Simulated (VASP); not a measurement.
Write the native input for VASP 6.6.1 that does the following.

```
Task                   : single point
Functional             : PBEsol
Potentials or basis    : VASP PAW PBE potentials, release 64 (F, Ca_sv, Sr_sv)
Cutoff                 : 520 eV
k mesh                 : 6 × 6 × 2
Occupations            : fermi-dirac, width 0.05 eV
Spin                   : no spin polarisation
Dipole correction      : no
Further INCAR settings : ALGO = Normal; EDIFF = 1e-06; NBANDS = 60
```

The structure of SrCaF4 (an interface model) lies in POSCAR:

```
SrCaF4
1.0
    2.8794790000      2.8794790000      0.0000000000
   -2.8794790000      2.8794790000      0.0000000000
    0.0000000000      0.0000000000     10.9270810000
F Ca Sr
8 2 2
Direct
    0.0000000000      0.5000000000      0.1182410000
    0.0000000000      0.5000000000      0.6047230000
    0.5000000000      0.0000000000      0.3547230000
    0.5000000000      0.0000000000      0.8682410000
    0.5000000000      0.0000000000      0.1182410000
    0.5000000000      0.0000000000      0.6047230000
    0.0000000000      0.5000000000      0.3547230000
    0.0000000000      0.5000000000      0.8682410000
    0.0000000000      0.0000000000      0.0000000000
    0.5000000000      0.5000000000      0.2364820000
    0.0000000000      0.0000000000      0.4729650000
    0.5000000000      0.5000000000      0.7364820000
```

One way to write it, as run:

INCAR

```
SYSTEM = SrCaF4
  ALGO = Normal
  EDIFF = 1E-6
  ENCUT = 520
  GGA = PS
  GGA_COMPAT = .FALSE.
  ISIF = 2
  ISMEAR = -1
  LASPH = .TRUE.
  LCHARG = .TRUE.
  LELF = .TRUE.
  LREAL = .FALSE.
  LVHAR = .TRUE.
  LWAVE = .FALSE.
  NBANDS = 60
  NELM = 120
  PREC = Accurate
  SIGMA = 0.05
```

KPOINTS

```
k-points
0
G
  6 6 2
  0 0 0
```

Potentials or basis: VASP PAW PBE potentials, release 64 (F, Ca_sv, Sr_sv).

The run is started by

```console
$ cat potpaw_PBE.64/F/POTCAR potpaw_PBE.64/Ca_sv/POTCAR potpaw_PBE.64/Sr_sv/POTCAR > POTCAR
$ mpirun -np 1 vasp_std > vasp.out
```

It gave:

```yaml
Pressure: -1.9 GPa
Largest_force: 1.078 eV/Å
Band_gap_on_the_k_mesh: 6.47 eV
```

Caveat: the PAW data sets were made with another functional, which shifts forces and pressure a little.

It took 7.2 min on 1 thread of Intel Xeon 8259CL, with other jobs on the host, peak memory 0.37 GiB.
